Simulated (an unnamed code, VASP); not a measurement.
HfSi2 in VASP and in the unnamed code

```
Hf Si
1.0
     1.85278   -7.26932    0.00000
     1.85278    7.26932    0.00000
     0.00000    0.00000    3.65123
Hf Si
2 4
Direct
  0.89513 0.10487 0.25000
  0.10487 0.89513 0.75000
  0.55459 0.44541 0.25000
  0.44541 0.55459 0.75000
  0.25012 0.74988 0.25000
  0.74988 0.25012 0.75000
```

Alike in both runs: task relaxation of cell and atoms; functional PBE; k mesh 10 × 10 × 10; occupations gaussian, width 0.1 eV; no spin polarisation.

|  | VASP | unnamed code |
| --- | --- | --- |
| version | VASP 6.6.1 | unnamed code |
| potentials or method | VASP PAW PBE potentials, release 64 (Hf_pv, Si) | scalar-relativistic, plane waves, PAW |
| plane-wave cutoff (eV) | 500 | 420 |
| valence electrons in the cell | 36 | 68 |

```tsv
	VASP	unnamed code	unnamed code less VASP
gap on the k mesh at the Fermi level, each at its own relaxed structure (eV)	none	none	-
relaxed volume (Å³/atom)	16.39	16.39	+0.001
relaxed length of the cell vector where the two differ most in proportion (Å)	3.658	3.660	+0.0020
```

A gap of «none» marks a metal or a gap that the smearing closes. VASP's potentials hold 36 valence electrons a cell and the unnamed code's 68, so a difference there can come from the potentials and not from the codes.

Spin-orbit coupling is off throughout.

Run times:

- unnamed code: 115 s of wall time on 2 threads of an Intel Xeon at 2.7 GHz, started by `dft run input.yaml --threads 2 --pin off --max-ram 5120MiB --backend cpu --events-out ev --progress --plain --runs-dir out`.

Each time is that of a single run on a host shared with other jobs, which can slow it. The unnamed code's time covers its whole relaxation, of 5 steps. The unnamed code was a development build. These times show the scale of the cost.
